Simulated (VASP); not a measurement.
**AlCo: single point with PBE**

The system is AlCo.

```xyz
2
Lattice="2.8515 0.0000 0.0000 0.0000 2.8515 0.0000 0.0000 0.0000 2.8515" Properties=species:S:1:pos:R:3 pbc="T T T"
Al    0.0000    0.0000    0.0000
Co    1.4258    1.4258    1.4258
```

* Program: VASP 6.6.1
* Task: single point
* Functional: PBE
* Potentials or basis: VASP PAW PBE potentials, release 64 (Al, Co)
* Cutoff: 600 eV
* k mesh: 14 × 14 × 14
* Occupations: methfessel-paxton, width 0.1 eV
* Spin: no spin polarisation

* Pressure: 0.0 GPa
* Band gap on the k mesh: zero (bands 6 and 7 overlap by 2.63 eV)

Levels at points of the mesh, in eV from the Fermi level:
| k point | band 4 | band 5 | band 6 | band 7 | band 8 | band 9 |
| --- | --- | --- | --- | --- | --- | --- |
| (0.00, 0.00, 0.00) | -0.88 | -0.88 | -0.88 | 5.92 | 5.92 | 5.92 |
| (0.50, 0.00, 0.00) | -1.75 | -1.75 | -0.77 | 0.14 | 8.36 | 10.56 |
| (0.50, 0.50, 0.00) | -2.71 | -1.54 | -1.54 | -0.28 | 2.38 | 3.40 |
| (0.50, 0.50, 0.50) | -0.24 | -0.24 | 2.35 | 2.35 | 2.35 | 4.06 |

Run time: 20 s on 1 thread of Intel Xeon 8481C, with other jobs on the host, peak memory 0.17 GiB.

Caveat: the run has no spin polarisation. Spin polarisation is off, so any magnetic state and its effect on volume and gap are missing.
